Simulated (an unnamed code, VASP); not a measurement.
## One calculation of C, two programs

Contents of INCAR:

```
SYSTEM = C
PREC = Accurate
ENCUT = 910
EDIFF = 1E-7
ISMEAR = 0
SIGMA = 0.1
LREAL = .FALSE.
LASPH = .TRUE.
NELM = 120
ALGO = Normal
ISIF = 3
LWAVE = .FALSE.
LCHARG = .FALSE.
GGA = PE
IBRION = 2
NSW = 100
EDIFFG = -0.01
GGA_COMPAT = .FALSE.
NELMIN = 4
```

File KPOINTS:

```
regular mesh
0
G
  18 18 42
  0 0 0
```

File POSCAR:

```
C
1.0
    3.6153897917      0.0000000000      0.0000000000
   -1.8076948959      3.1310194042      0.0000000000
    0.0000000000      0.0000000000      1.2839145731
C
1
Direct
    0.0000000000      0.0000000000      0.0000000000
```

Input for the unnamed code:

```yaml
crystal:
  lattice:
    - [3.6153897917, 0.0, 0.0]
    - [-1.8076948959, 3.1310194042, 0.0]
    - [0.0, 0.0, 1.2839145731]
  atoms:
    - { symbol: C, position: [0.0, 0.0, 0.0] }
basis:
  ecutwfc: 420
kpoints:
  mp_grid: { grid: [18, 18, 42] }
hamiltonian:
  xc: pbe
scf:
  occupations: { method: gaussian, width: 0.1 }
output:
  forces: true
  stress: true
  eigenvalues: true
relax:
  adjacent_minimum: "off"
  f_tol: 0.01
  max_steps: 80
  cell: { stress_tol: 0.05 }
```

Alike in both runs: task relaxation of cell and atoms; functional PBE; k mesh 18 × 18 × 42; occupations gaussian, width 0.1 eV; no spin polarisation.

```csv
,VASP,unnamed code
version,VASP 6.6.1,unnamed code
potentials or method,"VASP PAW PBE potentials, release 64 (C_h), cutoff 910 eV","scalar-relativistic, plane waves, PAW"
valence electrons in the cell,4,4
```

```csv
,VASP,unnamed code,unnamed code less VASP
"gap on the k mesh at the Fermi level, each at its own relaxed structure (eV)",none,none,-
relaxed volume (Å³/atom),16.83,21.22,+4.396
relaxed cell length with the largest relative difference (Å),3.895,4.372,+0.4770
```

A gap of «none» marks a metal or a gap that the smearing closes. One of these differences is far larger than is usual between the two programs; its cause wasn't traced.

Noted on VASP's run: the cutoff is short for stress, so the pressure is rough; the volume moved by over 15 %.
